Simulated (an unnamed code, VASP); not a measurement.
C: VASP beside the unnamed code

```xyz
12
Lattice="2.5221 0.0000 0.0000 -1.2611 2.1842 0.0000 0.0000 0.0000 12.3557" Properties=species:S:1:pos:R:3 pbc="T T T"
C     0.0000    0.0000    2.3167
C     0.0000    0.0000    8.4945
C     0.0000    0.0000    3.8612
C     0.0000    0.0000   10.0390
C     0.0000    1.4561    6.4352
C     1.2611    0.7281    0.2574
C     0.0000    1.4561   12.0983
C     1.2611    0.7281    5.9205
C     0.0000    1.4561    7.9797
C     1.2611    0.7281    1.8018
C     0.0000    1.4561   10.5539
C     1.2611    0.7281    4.3760
```

Alike in both runs: task relaxation of cell and atoms; functional r2SCAN; k mesh 12 × 12 × 2; occupations gaussian, width 0.02 eV; no spin polarisation.

|  | VASP | unnamed code |
| --- | --- | --- |
| version | VASP 6.6.1 | unnamed code |
| potentials or method | VASP PAW PBE potentials, release 64 (C) | scalar-relativistic, plane waves, PAW |
| plane-wave cutoff (eV) | 600 | 500 |
| valence electrons in the cell | 48 | 48 |

VASP gave:

```
gap on the k mesh at the Fermi level, each at its own relaxed structure (eV)  : 4.66
relaxed volume (Å³/atom)                                                      : 5.65
relaxed length of the cell vector where the two differ most in proportion (Å) : 2.513
```

Problem. Which values does the unnamed code return?

Solution. gap on the k mesh at the Fermi level, each at its own relaxed structure (eV): 4.69; relaxed volume (Å³/atom): 5.64; relaxed length of the cell vector where the two differ most in proportion (Å): 2.512.

VASP's potentials were made for PBE, not for r2SCAN.

How long it took:

|  | VASP | unnamed code |
| --- | --- | --- |
| wall time | not given | 61 s |
| run on | 1 core | 2 threads |
| processor | Intel Xeon Platinum 8259CL (Skylake/Cascade Lake) | Intel Xeon at 2.5 GHz (Skylake/Cascade Lake) |
| launch command | `mpirun -np 1 vasp_std > vasp.out` | `dft run input.yaml --threads 2 --pin off --max-ram 5120MiB --backend cpu --events-out ev --progress --plain --runs-dir out` |

Each run was timed once on a host shared with other jobs, which can slow it. The unnamed code's time covers its whole relaxation, of 5 steps. The unnamed code was a development build.
